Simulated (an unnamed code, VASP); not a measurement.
# Two plane-wave programs on AlRu

```
CELL_PARAMETERS angstrom
2.98262 0.00000 0.00000
0.00000 2.93789 0.00000
0.00000 0.00000 2.98262
ATOMIC_POSITIONS crystal
Al 0.00000 0.00000 0.00000
Ru 0.50000 0.50000 0.50000
```

Change from the starting cell: strain -0.0150 x Voigt [0, 1, 0, 0, 0, 0], atoms carried along.

Alike in both runs: task single point; functional r2SCAN; k mesh 20 × 20 × 20; occupations gaussian, width 0.15 eV; no spin polarisation.

```csv
,VASP,unnamed code
version,VASP 6.6.1,unnamed code
potentials or method,"VASP PAW PBE potentials, release 64 (Al, Ru_pv)","scalar-relativistic, plane waves, PAW"
plane-wave cutoff (eV),520,500
valence electrons in the cell,17,19
```

|  | VASP | unnamed code | unnamed code less VASP |
| --- | --- | --- | --- |
| gap on the k mesh at the Fermi level (eV) | none | none | - |
| pressure (GPa) | 3.6 | 3.5 | -0.17 |
| traceless stress, the component that is largest in VASP (GPa) | 1.99 | 1.98 | -0.005 |

VASP's potentials were made for PBE, not for r2SCAN. A gap of «none» marks a metal or a gap that the smearing closes. With one functional, cell and mesh, what is left measures potentials, basis and numerics. VASP's potentials hold 17 valence electrons a cell and the unnamed code's 19, so a difference there can come from the potentials and not from the codes.

Run times:

- unnamed code: 38 s of wall time on 1 thread of an Intel Xeon at 2.7 GHz, started by `dft run input.yaml --threads 1 --pin off --max-ram 2560MiB --backend cpu --events-out ev --progress --plain --runs-dir out`.

Each run was timed once on a host shared with other jobs, which can slow it. A run may also have computed things that aren't shown. The unnamed code was a development build. These times show the scale of the cost.
